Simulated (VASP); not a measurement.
Here is a VASP 6.6.1 calculation.

Contents of INCAR:

```
SYSTEM = Zr
PREC = Accurate ; ENCUT = 500
EDIFF = 1E-6 ; ISMEAR = 0
SIGMA = 0.1 ; LREAL = .FALSE.
LASPH = .TRUE. ; NELM = 120
ALGO = Normal ; ISIF = 2
LWAVE = .FALSE. ; LCHARG = .FALSE.
GGA = PE ; NBANDS = 12
GGA_COMPAT = .FALSE.
```

File KPOINTS:

```
Automatic mesh
0
G
  16 16 16
  0 0 0
```

The input POSCAR:

```
Zr
1.0
   -1.8358106000      1.8358106000      1.8358106000
    1.8358106000     -1.8358106000      1.8358106000
    1.8358106000      1.8358106000     -1.8358106000
Zr
1
Direct
    0.0000000000      0.0000000000      0.0000000000
```

Potentials or basis: VASP PAW PBE potentials, release 64 (Zr_sv).

Command:

```sh
$ cat potpaw_PBE.64/Zr_sv/POTCAR > POTCAR
$ mpirun -np 1 vasp_std > vasp.out
```

**Question.** What does it give for the band gap on the k mesh?

**Answer.** Zero (bands 6 and 7 overlap by 1.75 eV).

**Question.** Estimate the pressure.

**Answer.** -6.2 GPa.

Caveat: the cell differs from its parent crystal (strained); the cell stands under tension.

The PBE single point behind this needed 18 s (wall time) on one MPI rank of Intel Xeon Platinum 8259CL (Skylake/Cascade Lake). The host was shared, so the time is rough.
